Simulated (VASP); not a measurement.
ZrN, 2 atoms in the cell. It takes space group Fm-3m (No. 225, cubic). Conventional cell: a = 4.685 Å, b = 4.685 Å, c = 4.685 Å, α = 90.00°, β = 90.00°, γ = 90.00°. Within 3.1 Å of Zr (site symmetry m-3m) lie 6 N at 2.34 Å. Within 3.1 Å of N (site symmetry m-3m) lie 6 Zr at 2.34 Å. 

* Program: VASP 6.6.1
* Task: single point
* Functional: PBE
* Potentials or basis: VASP PAW PBE potentials, release 64 (Zr_sv, N)
* Cutoff: 600 eV
* k mesh: 18 × 18 × 18
* Occupations: gaussian, width 0.15 eV
* Spin: collinear spin
* Starting moments: [0.4, 0.0] μB
* Fixed moment: 0.4 μB
* Dipole correction: no
* Further INCAR settings: ALGO = Normal; EDIFF = 1e-06; NBANDS = 20

Potentials or basis: VASP PAW PBE potentials, release 64 (Zr_sv, N).

Launch:

```sh
$ cat potpaw_PBE.64/Zr_sv/POTCAR potpaw_PBE.64/N/POTCAR > POTCAR
$ mpirun -np 1 vasp_std > vasp.out
```

Hardware: 1 thread of Oxide Virtual Turin-like Processor, on a shared host.

**Question.** Estimate the wall time of this run.

**Answer.** Run time: 6.3 min on 1 thread of Oxide Virtual Turin-like Processor (shared host), peak memory 0.28 GiB. Counts: scf iterations 14, k points 195.
